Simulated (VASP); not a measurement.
BN:

```
CELL_PARAMETERS angstrom
2.49134 0.00000 0.00000
-1.24567 2.15756 0.00000
0.00000 0.00000 4.00106
ATOMIC_POSITIONS crystal
B 0.00000 0.00000 0.00000
B 0.00000 0.00000 0.50000
N 0.33333 0.66667 0.25000
N 0.66667 0.33333 0.75000
```

Base run:

- Program: VASP 6.6.1
- Functional: PBE
- Potentials or basis: VASP PAW PBE potentials, release 64 (B, N)
- Cutoff: 600 eV
- k mesh: 9 × 9 × 4
- Occupations: gaussian, width 0.01 eV
- Spin: no spin polarisation

Its results: band gap on the k mesh 1.61 eV, indirect (least direct gap 5.38 eV); pressure 4.3 GPa.

Q: The run is repeated on the same cell with these changes: functional from PBE to r2SCAN; cutoff from 600 eV to 660 eV; k mesh from 9 × 9 × 4 to 6 × 6 × 4. What comes out?

A: Band gap on the k mesh 1.81 eV, indirect (least direct gap 6.05 eV); pressure 0.4 GPa.

Several settings changed at once, so the effect can't be laid on one alone.

Caveats: some runs use coarse meshes; the PAW data sets were made with another functional, which shifts forces and pressure a little (some runs).

A k mesh can miss the band edges.

Wall-clock times with 4 atoms in the input: PBE single point, 17 s; r2SCAN single point, 52 s. They ran on one MPI rank of Intel Xeon 8259CL. Launch command: `mpirun -np 1 vasp_std > vasp.out`. The times give a sense of scale, and aren't a controlled comparison. The hosts were shared, so the times are rough.
